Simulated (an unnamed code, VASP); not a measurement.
## NbAs in VASP and in the unnamed code

File INCAR:

```
SYSTEM = NbAs
  PREC = Accurate
  ENCUT = 520
  EDIFF = 1E-7
  ISMEAR = -1
  SIGMA = 0.08
  LREAL = .False.
  LASPH = .True.
  NELM = 60
  ALGO = Normal
  ISIF = 2
  LWAVE = .False.
  LCHARG = .False.
  NBANDS = 26
```

KPOINTS

```
Automatic mesh
0
Gamma
  15 15 15
  0 0 0
```

The input POSCAR:

```
NbAs
1.0
   -1.7596987896      1.7596987896      5.9545388830
    1.7596987896     -1.7596987896      5.9545388830
    1.7596987896      1.7596987896     -5.9545388830
Nb As
2 2
Direct
    0.7500000000      0.7500000000      0.0000000000
    0.5000000000      0.0000000000      0.5000000000
    0.1660000000      0.1660000000      0.0000000000
    0.9160000000      0.4160000000      0.5000000000
```

Input for the unnamed code:

```yaml
crystal:
  lattice:
    - [-1.7596987896, 1.7596987896, 5.954538883]
    - [1.7596987896, -1.7596987896, 5.954538883]
    - [1.7596987896, 1.7596987896, -5.954538883]
  atoms:
    - { symbol: Nb, position: [0.75, 0.75, 0.0] }
    - { symbol: Nb, position: [0.5, 0.0, 0.5] }
    - { symbol: As, position: [0.166, 0.166, 0.0] }
    - { symbol: As, position: [0.916, 0.416, 0.5] }
kpoints:
  mp_grid: { grid: [15, 15, 15] }
  band_path:
    path:
      - [0.0, 0.0, 0.0]
      - [0.0, 0.0, 0.5]
      - [0.25, 0.25, 0.25]
      - [0.0, 0.5, 0.0]
      - [0.0, 0.0, 0.0]
      - [0.5, 0.5, -0.5]
      - [0.2718333516, 0.7281666484, -0.2718333516]
      - [-0.2718333516, 0.2718333516, 0.2718333516]
      - [0.0, 0.0, 0.0]
    npoints: 5
scf:
  occupations: { method: fermi_dirac, width: 0.08 }
hamiltonian:
  xc: lda
  pseudopotentials: { kind: all_electron, lapw: { basis_error: 0.0005 } }
output:
  forces: true
  stress: true
  eigenvalues: true
```

Change from the starting cell: volume scaled by 1.06.

Alike in both runs: task single point; functional LDA; k mesh 15 × 15 × 15; occupations fermi-dirac, width 0.08 eV; no spin polarisation.

|  | VASP | unnamed code |
| --- | --- | --- |
| version | VASP 6.6.1 | unnamed code |
| potentials or method | VASP PAW LDA potentials, release 64 (Nb_sv, As), cutoff 520 eV | all-electron LAPW, scalar-relativistic |

VASP gave:

| Quantity | Value |
| --- | --- |
| pressure (GPa) | -13.6 |
| traceless stress, the component that is largest in VASP (GPa) | 1.56 |
| rms of the force components (eV/Å) | 0.120 |

**Question.** What did the unnamed code give for the same quantities?

**Answer.** Pressure (GPa): -13.8; traceless stress, the component that is largest in VASP (GPa): 1.60; rms of the force components (eV/Å): 0.118.

LDA's correlation is that of Perdew and Zunger in VASP and of Perdew and Wang (1992) in the unnamed code. Atom by atom the forces differ by 0.002 eV/Å (rms over components). The unnamed code ran all-electron here, and VASP with PAW potentials.

Run times:

- unnamed code: 5.2 min of wall time on 1 thread of an AMD EPYC 9R45 (Zen 5), started by `dft run input.yaml --threads 1 --pin off --max-ram 4096MiB --backend cpu --events-out ev --progress --plain --runs-dir out`.

Each run was timed once on a shared host, so it is rough. A run may also have computed things that aren't shown. The unnamed code was a development build. These times show the scale of the cost.
